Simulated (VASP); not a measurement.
# Ge (Fd-3m) in VASP: single point with LDA

Aim: the single point of Ge with LDA.

Everything below comes from runs of VASP 6.6.1. Logs are shortened: lines on timing, memory, paths and dates and some standing lists are left out, and cuts for length are marked.

## Step 1: The cell of the first run

It takes space group Fd-3m (No. 227, cubic). Conventional cell: a = 5.622 Å, b = 5.622 Å, c = 5.622 Å, α = 90.00°, β = 90.00°, γ = 90.00°. Ge (site symmetry -43m) has 4 Ge at 2.43 Å within 3.2 Å.

## Step 2: Single point, LDA

Contents of INCAR:

```
SYSTEM = Ge
PREC = Accurate
ENCUT = 500
EDIFF = 1E-6
ISMEAR = 0
SIGMA = 0.1
LREAL = .False.
LASPH = .True.
NELM = 120
ALGO = Normal
ISIF = 2
LWAVE = .False.
LCHARG = .False.
NBANDS = 21
GGA_COMPAT = .False.
```

Contents of KPOINTS:

```
regular mesh
0
Gamma
  14 14 14
  0 0 0
```

Contents of POSCAR:

```
Ge
1.0
    0.0000000000      2.8107739346      2.8107739346
    2.8107739346      0.0000000000      2.8107739346
    2.8107739346      2.8107739346      0.0000000000
Ge
2
Direct
    0.0000000000      0.0000000000      0.0000000000
    0.2500000000      0.2500000000      0.2500000000
```

Potentials or basis: VASP PAW LDA potentials, release 64 (Ge_d).

Launch:

```
> cat potpaw_LDA.64/Ge_d/POTCAR > POTCAR
> mpirun -np 1 vasp_std > vasp.out
```

OUTCAR:

```text
SYSTEM = Ge
   PREC = Accurate
   ENCUT = 500
   EDIFF = 1E-6
   ISMEAR = 0
   LREAL = .False.
   LASPH = .True.
   NELM = 120
   ISIF = 2

 ion  position               nearest neighbor table
   1  0.000  0.000  0.000-   2 2.43   2 2.43   2 2.43   2 2.43
   2  0.250  0.250  0.250-   1 2.43   1 2.43   1 2.43   1 2.43

  LATTYP: Found a face centered cubic cell.
 ALAT       =     5.6215478692

  Lattice vectors:

 A1 = (   0.0000000000,   2.8107739346,   2.8107739346)
 A2 = (   2.8107739346,   0.0000000000,   2.8107739346)
 A3 = (   2.8107739346,   2.8107739346,   0.0000000000)

Analysis of symmetry for initial positions (statically):
=====================================================================
 Subroutine PRICEL returns:
 Original cell was already a primitive cell.

 Routine SETGRP: Setting up the symmetry group for a
 face centered cubic supercell.

 Subroutine GETGRP returns: Found 48 space group operations
 (whereof 24 operations were pure point group operations)
 out of a pool of 48 trial point group operations.

The static configuration has the point symmetry T_d .
 The point group associated with its full space group is O_h .

Analysis of symmetry for dynamics (positions and initial velocities):
=====================================================================
 Subroutine PRICEL returns:
 Original cell was already a primitive cell.

 Routine SETGRP: Setting up the symmetry group for a
 face centered cubic supercell.

 Subroutine GETGRP returns: Found 48 space group operations
 (whereof 24 operations were pure point group operations)
 out of a pool of 48 trial point group operations.

The dynamic configuration has the point symmetry T_d .
 The point group associated with its full space group is O_h .

 Subroutine INISYM returns: Found 48 space group operations
 (whereof 24 operations are pure point group operations),
 and found     1 'primitive' translations

----------------------------------------------------------------------------------------

                                     Primitive cell

  volume of cell :      44.4128

  direct lattice vectors                    reciprocal lattice vectors
     0.000000000  2.810773935  2.810773935    -0.177886949  0.177886949  0.177886949
     2.810773935  0.000000000  2.810773935     0.177886949 -0.177886949  0.177886949
     2.810773935  2.810773935  0.000000000     0.177886949  0.177886949 -0.177886949

  length of vectors
     3.975034619  3.975034619  3.975034619     0.308109234  0.308109234  0.308109234

[... 79 lines left out ...]
   NELM   =    120;   NELMIN=  2; NELMDL= -5     # of ELM steps
   EDIFF  = 0.1E-05   stopping-criterion for ELM
   LREAL  =      F    real-space projection
   EDIFFG = 0.1E-04   stopping-criterion for IOM
   NSW    =      0    number of steps for IOM
   IBRION =     -1    ionic relax: 0-MD 1-quasi-New 2-CG
   NFREE  =      0    steps in history (QN), initial steepest desc. (CG)
   ISIF   =      2    stress and relaxation
   ISYM   =      2    0-nonsym 1-usesym 2-fastsym
   POTIM  = 0.5000    time-step for ionic-motion
   TEBEG  =    0.0;   TEEND  =   0.0 temperature during run
   PSTRESS=    0.0 pullay stress
   NELECT =      28.0000    total number of electrons
   NUPDOWN=      -1.0000    fix difference up-down
   EMIN   =  10.00;   EMAX   =-10.00  energy-range for DOS
   EFERMI =   0.00;   METHOD = LEGACY
   ISMEAR =     0;   SIGMA  =   0.10  broadening in eV -4-tet -1-fermi 0-gaus
   EFERMI_NEDOS =   21; number of points for ismear=-14 and -15
   IALGO  =     38    algorithm
   IMIX   =      4    mixing-type and parameters
     AMIX     =   0.40;   BMIX     =  1.00
     AMIX_MAG =   1.60;   BMIX_MAG =  1.00
  volume/ion in A,a.u.               =      22.21       149.86
  Fermi-wavevector in a.u.,A,eV,Ry     =   1.403756  2.652714 26.810697  1.970531
  Thomas-Fermi vector in A             =   2.526386
   LORBIT       =      0    0 simple, 1 ext, 2 COOP (PROOUT), +10 PAW based schemes
   GGA     = CA    functional components
   LHFCALC =     F    Hartree Fock is set to
   AEXX    =    0.0000 exact exchange contribution
   IVDW    =     0    specifies the selected vdW correction
   LEPSILON=     F    determine dielectric tensor
   LRPA    =     F    only Hartree local field effects (RPA)
 non-spin polarized calculation
 Gauss-broadening in eV      SIGMA  =   0.10
  energy-cutoff  :      500.00
  volume of cell :       44.41
 maximum number of plane-waves:      1158
 NGX is ok and might be reduce to    30

 number of electron      28.0000032 magnetization

 Free energy of the ion-electron system (eV)
  ---------------------------------------------------
  ext. energy  EPLUGINS =         0.00000000
  ---------------------------------------------------
  free energy    TOTEN  =       -10.39168786 eV

  energy without entropy =      -10.39150654  energy(sigma->0) =      -10.39159720

 E-fermi :   4.9500     XC(G=0): -10.3797

 val. band max:        4.9457923633   @ k =   0.0000   0.0000   0.0000
 cond. band min:       5.0385513065   @ k =   0.5000   0.0000   0.0000
 fundamental gap:      0.0927589432
 Fermi energy:         4.9499632294

 k-point     1 :       0.0000    0.0000    0.0000
  band No.  band energies     occupation
      1     -20.0553      2.00000
      2     -20.0553      2.00000
      3     -20.0553      2.00000
      4     -20.0170      2.00000
      5     -20.0170      2.00000
      6     -19.7957      2.00000
[... 565 lines left out ...]
     20      14.1652      0.00000
     21      14.7887      0.00000

 [... further k-points ...]

------------------------ aborting loop because EDIFF is reached ----------------------------------------

  FORCE on cell =-STRESS in cart. coord.  units (eV):
  Direction    XX          YY          ZZ          XY          YZ          ZX
  --------------------------------------------------------------------------------------
  -------------------------------------------------------------------------------------
  Total        0.0446908      0.0446908      0.0446908      0.0000000      0.0000000      0.0000000
  in kB        1.6122091      1.6122091      1.6122091      0.0000000      0.0000000      0.0000000
  external PRESSURE =       1.6122091 kB  Pullay stress =       0.0000000 kB

 VOLUME and BASIS-vectors are now :
 -----------------------------------------------------------------------------
  energy-cutoff  :      500.00
  volume of cell :       44.41
      direct lattice vectors                 reciprocal lattice vectors
     0.000000000  2.810773935  2.810773935    -0.177886949  0.177886949  0.177886949
     2.810773935  0.000000000  2.810773935     0.177886949 -0.177886949  0.177886949
     2.810773935  2.810773935  0.000000000     0.177886949  0.177886949 -0.177886949

 POSITION                                       TOTAL-FORCE (eV/Angst)
 -----------------------------------------------------------------------------------
      0.00000      0.00000      0.00000        -0.000000     -0.000000     -0.000000
      1.40539      1.40539      1.40539         0.000000      0.000000      0.000000
 -----------------------------------------------------------------------------------
    total drift:                                0.000000      0.000000      0.000000

  FREE ENERGIE OF THE ION-ELECTRON SYSTEM (eV)
  ---------------------------------------------------
  free  energy   TOTEN  =       -10.3916878558 eV

  energy  without entropy=      -10.3915065410  energy(sigma->0) =      -10.39159720
```

OSZICAR:

```text
N       E                     dE             d eps       ncg     rms          rms(c)
DAV:   1     0.185020316846E+03    0.18502E+03   -0.14185E+04  4911   0.350E+03
DAV:   2     0.160268051712E+02   -0.16899E+03   -0.16365E+03  4383   0.604E+02
DAV:   3    -0.974030417017E+01   -0.25767E+02   -0.25590E+02  5013   0.140E+02
DAV:   4    -0.105609989585E+02   -0.82069E+00   -0.82025E+00  4933   0.291E+01
DAV:   5    -0.105742558117E+02   -0.13257E-01   -0.13257E-01  4938   0.406E+00    0.336E+00
DAV:   6    -0.104522012787E+02    0.12205E+00   -0.37408E-02  4903   0.159E+00    0.193E+00
DAV:   7    -0.103909619957E+02    0.61239E-01   -0.76970E-02  4758   0.201E+00    0.141E-01
DAV:   8    -0.103916635666E+02   -0.70157E-03   -0.57362E-03  4948   0.839E-01    0.453E-02
DAV:   9    -0.103916913695E+02   -0.27803E-04   -0.97623E-05  5572   0.115E-01    0.142E-02
DAV:  10    -0.103916881165E+02    0.32530E-05   -0.96517E-06  5909   0.399E-02    0.421E-03
DAV:  11    -0.103916878558E+02    0.26075E-06   -0.97692E-07  3428   0.805E-03
   1 F= -.10391688E+02 E0= -.10391597E+02  d E =-.181315E-03
```

Wall time 66 s (1 thread of Intel Xeon (Emerald Rapids), shared host); peak memory 0.19 GiB.

What came out:

```
Free energy            : -10.3917 eV
Pressure               : 0.2 GPa
Band gap on the k mesh : 0.03 eV
```

Levels at points of the mesh, in eV from the valence-band top:
| k point | band 11 | band 12 | band 13 | band 14 | band 15 | band 16 | band 17 | band 18 |
| --- | --- | --- | --- | --- | --- | --- | --- | --- |
| (0.00, 0.00, 0.00) | -12.95 | 0.00 | 0.00 | 0.00 | 0.03 | 2.54 | 2.54 | 2.54 |
| (0.50, 0.00, 0.00) | -10.82 | -7.73 | -1.43 | -1.43 | 0.13 | 3.73 | 3.73 | 6.98 |
| (0.50, 0.50, 0.00) | -9.00 | -9.00 | -3.14 | -3.14 | 0.64 | 0.64 | 9.57 | 9.57 |

Caveat: the smearing spreads over this small gap. A k mesh can miss the band edges.

The gap in the log of VASP goes by the Fermi energy; the results here count the filled bands.